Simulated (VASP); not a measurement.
Wanted: the native input for a VASP 6.6.1 run.

* Task: relaxation of cell and atoms
* Functional: PBE
* Potentials or basis: VASP PAW PBE potentials, release 64 (Mg, Cd, Se)
* Cutoff: 600 eV
* k mesh: 2 × 2 × 2
* Occupations: gaussian, width 0.15 eV
* Spin: no spin polarisation
* Dipole correction: no
* Further INCAR settings: ALGO = Normal; EDIFF = 1e-07; IBRION = 2; EDIFFG = -0.08; NSW = 36; ISIF = 3

The structure of Mg3CdSe4 lies in POSCAR:

```
Mg3CdSe4
1.0
    5.9300000000      0.0000000000      0.0000000000
    0.0000000000      5.9300000000      0.0000000000
    0.0000000000      0.0000000000      5.9300000000
Mg Cd Se
3 1 4
Direct
    0.5000000000      0.0000000000      0.5000000000
    0.5000000000      0.5000000000      0.0000000000
    0.0000000000      0.5000000000      0.5000000000
    0.0000000000      0.0000000000      0.0000000000
    0.7500000000      0.7500000000      0.2500000000
    0.2500000000      0.7500000000      0.7500000000
    0.7500000000      0.2500000000      0.7500000000
    0.2500000000      0.2500000000      0.2500000000
```

One way to write it, as run:

INCAR

```
  PREC = Accurate
  ENCUT = 600
  EDIFF = 1E-7
  ISMEAR = 0
  SIGMA = 0.15
  LREAL = F
  LASPH = T
  NELM = 120
  ALGO = Normal
  ISIF = 3
  LWAVE = F
  LCHARG = F
  GGA = PE
  IBRION = 2
  NSW = 36
  EDIFFG = -0.08
  GGA_COMPAT = F
  NELMIN = 4
```

KPOINTS

```
Automatic mesh
0
Gamma
  2 2 2
```

Potentials or basis: VASP PAW PBE potentials, release 64 (Mg, Cd, Se).

Launch:

```bash
$ cat potpaw_PBE.64/Mg/POTCAR potpaw_PBE.64/Cd/POTCAR potpaw_PBE.64/Se/POTCAR > POTCAR
$ mpirun -np 1 vasp_std > vasp.out
```

It gave:

```json
{
 "Relaxed volume": "27.60 Å³/atom",
 "Relaxed cell": "a = 6.044 Å, b = 6.044 Å, c = 6.044 Å, α = 90.00°, β = 90.00°, γ = 90.00°",
 "Space group after relaxing (to 0.1 Å)": "P-43m (No. 215)",
 "Energy gained by relaxing": "25.2 meV/atom",
 "Ionic steps": "5",
 "Pressure after relaxing": "0.1 GPa",
 "Band gap on the k mesh": "1.92 eV"
}
```

Caveat: the k points lie up to 0.52 Å⁻¹ apart in the final cell.

It took 3.6 min on 1 thread of Intel Xeon 8481C, on a shared host, peak memory 0.35 GiB.
